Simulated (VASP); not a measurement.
# ThS (P6_3mc) in VASP: single point with LDA

Aim: the single point of ThS with LDA.

Program: VASP 6.6.1. These are calculated values, not measurements. Logs are shortened: lines on timing, memory, paths and dates and some standing lists are left out, and cuts for length are marked.

### Step 1. The cell of the first run

The structure is hexagonal, space group P6_3mc (No. 186). The conventional cell has a = 3.717 Å, b = 3.717 Å, c = 8.969 Å, α = 90.00°, β = 90.00°, γ = 120.00°. Th (site symmetry 3m) has 4 S at 2.69 to 2.80 Å within 3.5 Å. S (site symmetry 3m) has 4 Th at 2.69 to 2.80 Å within 3.5 Å.

### Step 2. Single point, LDA

Input file POSCAR:

```
ThS
1.0
    3.7165428043      0.0000000000      0.0000000000
   -1.8582714021      3.2186204827      0.0000000000
    0.0000000000      0.0000000000      8.9686394417
Th S
2 2
Direct
    0.6666666667      0.3333333333     -0.0373897119
    0.3333333333      0.6666666667      0.4626102881
    0.6666666667      0.3333333333      0.6625897119
    0.3333333333      0.6666666667      0.1625897119
```

Input file INCAR.step1:

```
SYSTEM = ThS
PREC = Accurate
ENCUT = 520
EDIFF = 1E-6
ISMEAR = 0
SIGMA = 0.05
LREAL = .False.
LASPH = .True.
NELM = 100
ALGO = Normal
ISIF = 2
LWAVE = .False.
LCHARG = .True.
LMAXMIX = 6
GGA = CA
NBANDS = 26
```

Input file KPOINTS.step1:

```
Automatic mesh
0
Gamma
  10 10 4
  0 0 0
```

Input file INCAR.step2:

```
SYSTEM = ThS
PREC = Accurate
ENCUT = 520
EDIFF = 1E-6
ISMEAR = -5
SIGMA = 0.05
LREAL = .False.
LASPH = .True.
NELM = 100
ALGO = Normal
ISIF = 2
LWAVE = .False.
LCHARG = .False.
LMAXMIX = 6
GGA = CA
LORBIT = 10
NEDOS = 2001
ICHARG = 11
```

Input file KPOINTS.step2:

```
Automatic mesh
0
Gamma
  15 15 6
  0 0 0
```

Potentials or basis: VASP PAW LDA potentials, release 64 (Th, S).

Launch:

```bash
cat potpaw_LDA.64/Th/POTCAR potpaw_LDA.64/S/POTCAR > POTCAR
cp INCAR.step1 INCAR
cp KPOINTS.step1 KPOINTS
mpirun -np 1 vasp_std > vasp.out
cp INCAR.step2 INCAR
cp KPOINTS.step2 KPOINTS
mpirun -np 1 vasp_std > vasp.out
```

OUTCAR:

```text
SYSTEM = ThS
   PREC = Accurate
   ENCUT = 520
   EDIFF = 1E-6
   ISMEAR = -5
   LREAL = .False.
   LASPH = .True.
   NELM = 100
   ISIF = 2
   GGA = CA
   LORBIT = 10
   ICHARG = 11

 ion  position               nearest neighbor table
   1  0.667  0.333  0.963-   3 2.69   4 2.80   4 2.80   4 2.80
   2  0.333  0.667  0.463-   4 2.69   3 2.80   3 2.80   3 2.80
   3  0.667  0.333  0.663-   1 2.69   2 2.80   2 2.80   2 2.80
   4  0.333  0.667  0.163-   2 2.69   1 2.80   1 2.80   1 2.80

  LATTYP: Found a hexagonal cell.
 ALAT       =     3.7165428043
 C/A-ratio  =     2.4131672670

  Lattice vectors:

 A1 = (   3.7165428043,   0.0000000000,   0.0000000000)
 A2 = (  -1.8582714021,   3.2186204827,   0.0000000000)
 A3 = (   0.0000000000,   0.0000000000,   8.9686394417)

Analysis of symmetry for initial positions (statically):
=====================================================================
 Subroutine PRICEL returns:
 Original cell was already a primitive cell.

 Routine SETGRP: Setting up the symmetry group for a
 hexagonal supercell.

 Subroutine GETGRP returns: Found 12 space group operations
 (whereof  6 operations were pure point group operations)
 out of a pool of 24 trial point group operations.

The static configuration has the point symmetry C_3v.
 The point group associated with its full space group is C_6v.

Analysis of symmetry for dynamics (positions and initial velocities):
=====================================================================
 Subroutine PRICEL returns:
 Original cell was already a primitive cell.

 Routine SETGRP: Setting up the symmetry group for a
 hexagonal supercell.

 Subroutine GETGRP returns: Found 12 space group operations
 (whereof  6 operations were pure point group operations)
 out of a pool of 24 trial point group operations.

The dynamic configuration has the point symmetry C_3v.
 The point group associated with its full space group is C_6v.

 Subroutine INISYM returns: Found 12 space group operations
 (whereof  6 operations are pure point group operations),
 and found     1 'primitive' translations

----------------------------------------------------------------------------------------

                                     Primitive cell

  volume of cell :     107.2841

  direct lattice vectors                    reciprocal lattice vectors
     3.716542804  0.000000000  0.000000000     0.269067263  0.155346057  0.000000000
    -1.858271402  3.218620483  0.000000000     0.000000000  0.310692113  0.000000000
     0.000000000  0.000000000  8.968639442     0.000000000  0.000000000  0.111499632

  length of vectors
     3.716542804  3.716542804  8.968639442     0.310692113  0.310692113  0.111499632

  position of ions in fractional coordinates (direct lattice)
     0.666666667  0.333333333  0.962610288
     0.333333333  0.666666667  0.462610288
     0.666666667  0.333333333  0.662589712
     0.333333333  0.666666667  0.162589712

  ion indices of the primitive-cell ions
   primitive index   ion index
                 1           1
                 2           2
                 3           3
                 4           4

----------------------------------------------------------------------------------------

 KPOINTS: Automatic mesh

Automatic generation of k-mesh.
 Grid dimensions read from file:
 generate k-points for:   15   15    6

 Generating k-lattice:

  Cartesian coordinates                     Fractional coordinates (reciprocal lattice)
     0.017937818  0.010356404  0.000000000     0.066666667  0.000000000  0.000000000
     0.000000000  0.020712808  0.000000000     0.000000000  0.066666667  0.000000000
     0.000000000  0.000000000  0.018583272     0.000000000  0.000000000  0.166666667

  Length of vectors
     0.020712808  0.020712808  0.018583272

  Shift w.r.t. Gamma in fractional coordinates (k-lattice)
     0.000000000  0.000000000  0.000000000

 TETIRR: Found   1374 inequivalent tetrahedra from     8100

 Subroutine IBZKPT returns following result:
 ===========================================

 Found    108 irreducible k-points:

 Following reciprocal coordinates:
            Coordinates               Weight
  0.000000  0.000000  0.000000      1.000000
  0.066667  0.000000  0.000000      6.000000
  0.133333  0.000000  0.000000      6.000000
  0.200000  0.000000  0.000000      6.000000
  0.266667  0.000000  0.000000      6.000000
  0.333333  0.000000  0.000000      6.000000
[... 16 lines left out ...]
  0.333333  0.200000  0.000000     12.000000
  0.400000  0.200000  0.000000      6.000000
 [... further k-points ...]
   k-points           NKPTS =    108   k-points in BZ     NKDIM =    108   number of bands    NBANDS=     22
   number of dos      NEDOS =   2001   number of ions     NIONS =      4
   total plane-waves  NPLWV =  54880
   dimension x,y,z NGX =    28 NGY =   28 NGZ =   70
   dimension x,y,z NGXF=    56 NGYF=   56 NGZF=  140
   ions per type =               2   2
   NGX,Y,Z   is equivalent  to a cutoff of  12.52, 12.52, 12.98 a.u.
   NGXF,Y,Z  is equivalent  to a cutoff of  25.05, 25.05, 25.95 a.u.
 SYSTEM =  ThS
   PREC   = accura    normal or accurate (medium, high low for compatibility)
   ISTART =      0    job   : 0-new  1-cont  2-samecut
   ICHARG =     11    charge: 1-file 2-atom 10-const
   ISPIN  =      1    spin polarized calculation?
   LNONCOLLINEAR =      F non collinear calculations
   LSORBIT =      F    spin-orbit coupling
   LASPH  =      T    aspherical Exc in radial PAW
   ENCUT  =  520.0 eV  38.22 Ry    6.18 a.u.   6.91  6.91 16.68*2*pi/ulx,y,z
   NELM   =    100;   NELMIN=  2; NELMDL=  0     # of ELM steps
   EDIFF  = 0.1E-05   stopping-criterion for ELM
   LREAL  =      F    real-space projection
   EDIFFG = 0.1E-04   stopping-criterion for IOM
   NSW    =      0    number of steps for IOM
   IBRION =     -1    ionic relax: 0-MD 1-quasi-New 2-CG
   NFREE  =      0    steps in history (QN), initial steepest desc. (CG)
   ISIF   =      2    stress and relaxation
   ISYM   =      2    0-nonsym 1-usesym 2-fastsym
   POTIM  = 0.5000    time-step for ionic-motion
   TEBEG  =    0.0;   TEEND  =   0.0 temperature during run
   PSTRESS=    0.0 pullay stress
   NELECT =      36.0000    total number of electrons
   NUPDOWN=      -1.0000    fix difference up-down
   EMIN   =  10.00;   EMAX   =-10.00  energy-range for DOS
   EFERMI =   0.00;   METHOD = LEGACY
   ISMEAR =    -5;   SIGMA  =   0.05  broadening in eV -4-tet -1-fermi 0-gaus
   EFERMI_NEDOS =   21; number of points for ismear=-14 and -15
   IALGO  =     38    algorithm
   IMIX   =      4    mixing-type and parameters
     AMIX     =   0.40;   BMIX     =  1.00
     AMIX_MAG =   1.60;   BMIX_MAG =  1.00
  volume/ion in A,a.u.               =      26.82       181.00
  Fermi-wavevector in a.u.,A,eV,Ry     =   1.137620  2.149790 17.608374  1.294179
  Thomas-Fermi vector in A             =   2.274325
   LORBIT       =     10    0 simple, 1 ext, 2 COOP (PROOUT), +10 PAW based schemes
   GGA     = CA    functional components
   LHFCALC =     F    Hartree Fock is set to
   AEXX    =    0.0000 exact exchange contribution
   IVDW    =     0    specifies the selected vdW correction
   LEPSILON=     F    determine dielectric tensor
   LRPA    =     F    only Hartree local field effects (RPA)
 non-spin polarized calculation
 Fermi weights with tetrahedron method with Bloechl corrections
  energy-cutoff  :      520.00
  volume of cell :      107.28
 maximum number of plane-waves:      2915
 NGX is ok and might be reduce to    28

 number of electron      35.9999997 magnetization

 Free energy of the ion-electron system (eV)
  ---------------------------------------------------
  ext. energy  EPLUGINS =         0.00000000
  ---------------------------------------------------
  free energy    TOTEN  =       -30.77852595 eV

  energy without entropy =      -30.77852595  energy(sigma->0) =      -30.77852595

 E-fermi :   6.6442     XC(G=0): -10.3881

 val. band max:        6.7592525169   @ k =   0.3333   0.3333   0.0000
 cond. band min:       6.6213284693   @ k =   0.2000   0.0667   0.5000
 fundamental gap:     -0.1379240476
 Fermi energy:         6.6442129496

 k-point     1 :       0.0000    0.0000    0.0000
  band No.  band energies     occupation
      1     -33.0977      2.00000
      2     -33.0926      2.00000
      3     -12.1656      2.00000
      4     -11.4812      2.00000
      5     -10.4723      2.00000
      6     -10.4723      2.00000
[... 14 lines left out ...]
     21       7.9259      0.00000
     22       7.9415      0.00000

 k-point     2 :       0.0667    0.0000    0.0000
  band No.  band energies     occupation
      1     -33.0934      2.00000
      2     -33.0884      2.00000
      3     -12.1464      2.00000
      4     -11.4705      2.00000
      5     -10.5487      2.00000
      6     -10.5412      2.00000
[... 14 lines left out ...]
     21       7.9081      0.00000
     22       8.1676      0.00000

 k-point     3 :       0.1333    0.0000    0.0000
  band No.  band energies     occupation
      1     -33.0812      2.00000
      2     -33.0766      2.00000
      3     -12.0917      2.00000
      4     -11.4412      2.00000
      5     -10.7691      2.00000
      6     -10.7525      2.00000
[... 14 lines left out ...]
     21       7.9030      0.00000
     22       8.1379      0.00000
[... 476 lines left out ...]
 k-point    23 :       0.3333    0.2000    0.0000
  band No.  band energies     occupation
      1     -32.9920      2.00000
      2     -32.9906      2.00000
      3     -11.8981      2.00000
      4     -11.8440      2.00000
      5     -11.4165      2.00000
      6     -11.2634      2.00000
[... 14 lines left out ...]
     21       7.7295      0.00000
     22       8.0165      0.00000

 k-point    24 :       0.4000    0.2000    0.0000
  band No.  band energies     occupation
      1     -32.9883      2.00000
      2     -32.9873      2.00000
      3     -11.9134      2.00000
      4     -11.8678      2.00000
      5     -11.3994      2.00000
      6     -11.2696      2.00000
[... 14 lines left out ...]
     21       7.8067      0.00000
     22       7.9416      0.00000

 [... further k-points ...]

------------------------ aborting loop because EDIFF is reached ----------------------------------------

  FORCE on cell =-STRESS in cart. coord.  units (eV):
  Direction    XX          YY          ZZ          XY          YZ          ZX
  --------------------------------------------------------------------------------------
  -------------------------------------------------------------------------------------
  Total       -0.1233045     -0.1233045     -0.1032410     -0.0000000      0.0000000      0.0000000
  in kB       -1.8414253     -1.8414253     -1.5417969     -0.0000000      0.0000000      0.0000000
  external PRESSURE =      -1.7415492 kB  Pullay stress =       0.0000000 kB

 VOLUME and BASIS-vectors are now :
 -----------------------------------------------------------------------------
  energy-cutoff  :      520.00
  volume of cell :      107.28
      direct lattice vectors                 reciprocal lattice vectors
     3.716542804  0.000000000  0.000000000     0.269067263  0.155346057  0.000000000
    -1.858271402  3.218620483  0.000000000     0.000000000  0.310692113  0.000000000
     0.000000000  0.000000000  8.968639442     0.000000000  0.000000000  0.111499632

 POSITION                                       TOTAL-FORCE (eV/Angst)
 -----------------------------------------------------------------------------------
      1.85827      1.07287      8.63330         0.000000     -0.000000      0.043422
     -0.00000      2.14575      4.14898        -0.000000      0.000000      0.043422
      1.85827      1.07287      5.94253         0.000000     -0.000000     -0.043422
     -0.00000      2.14575      1.45821         0.000000      0.000000     -0.043422
 -----------------------------------------------------------------------------------
    total drift:                               -0.000000     -0.000000     -0.028161

  FREE ENERGIE OF THE ION-ELECTRON SYSTEM (eV)
  ---------------------------------------------------
  free  energy   TOTEN  =       -30.7785259519 eV

  energy  without entropy=      -30.7785259519  energy(sigma->0) =      -30.77852595

 total charge

# of ion       s       p       d       f       tot
--------------------------------------------------
    1        2.136   5.766   1.167   0.388   9.457
    2        2.136   5.766   1.167   0.388   9.457
    3        1.334   2.441   0.000   0.000   3.775
    4        1.334   2.441   0.000   0.000   3.775
--------------------------------------------------
tot          6.941  16.414   2.334   0.776  26.464
```

Wall time 5.3 min (1 thread of AMD EPYC 7R43 (Zen 3), shared host); peak memory 0.34 GiB.

Results:

```yaml
Valence_electrons_inside_the_program's_atomic_spheres: Th 9.46; S 3.77
```

Levels at points of the mesh, in eV from the Fermi level:
| k point | band 15 | band 16 | band 17 | band 18 | band 19 | band 20 | band 21 | band 22 |
| --- | --- | --- | --- | --- | --- | --- | --- | --- |
| (0.00, 0.00, 0.00) | -2.85 | -2.85 | -1.51 | -1.33 | 0.55 | 0.89 | 1.28 | 1.30 |
| (0.00, 0.00, 0.50) | -3.02 | -3.02 | -1.17 | -1.17 | 0.76 | 0.76 | 1.39 | 1.42 |

Caveat: spin-orbit coupling is left out, which moves the levels of the heavy elements.
